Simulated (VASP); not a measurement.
Zr: single point with LDA

The system is Zr.

```
Zr
1.0
     1.57179   -2.72242    0.00000
     1.57179    2.72242    0.00000
     0.00000    0.00000    5.09332
Zr
2
Direct
  0.66667 0.33333 0.25000
  0.33333 0.66667 0.75000
```

```json
{"Program": "VASP 6.6.1", "Task": "single point", "Functional": "LDA", "Potentials or basis": "VASP PAW LDA potentials, release 64 (Zr_sv)", "Cutoff": "520 eV", "k mesh": "15 × 15 × 8", "Occupations": "fermi-dirac, width 0.1 eV", "Spin": "no spin polarisation", "Dipole correction": "no", "Further INCAR settings": "ALGO = Normal; EDIFF = 1e-06; NBANDS = 19"}
```

```json
{
 "Pressure": "0.1 GPa",
 "Band gap on the k mesh": "zero (bands 12 and 13 overlap by 1.35 eV)"
}
```

Stress tensor (GPa, compression positive):
```
0.03 0.00 0.00
0.00 0.03 0.00
0.00 0.00 0.15
```

Levels at points of the mesh, in eV from the Fermi level:
| k point | band 8 | band 9 | band 10 | band 11 | band 12 | band 13 | band 14 | band 15 | band 16 | band 17 |
| --- | --- | --- | --- | --- | --- | --- | --- | --- | --- | --- |
| (0.00, 0.00, 0.00) | -25.94 | -5.70 | -3.19 | 0.89 | 0.90 | 0.90 | 1.42 | 1.62 | 1.62 | 2.38 |
| (0.00, 0.00, 0.50) | -26.02 | -3.95 | -3.95 | 0.00 | 0.00 | 0.83 | 0.83 | 0.83 | 0.83 | 4.25 |

It took 34 s on 1 thread of AMD EPYC 9R45 96-Core Processor (Zen 5), on a shared host, peak memory 0.18 GiB.
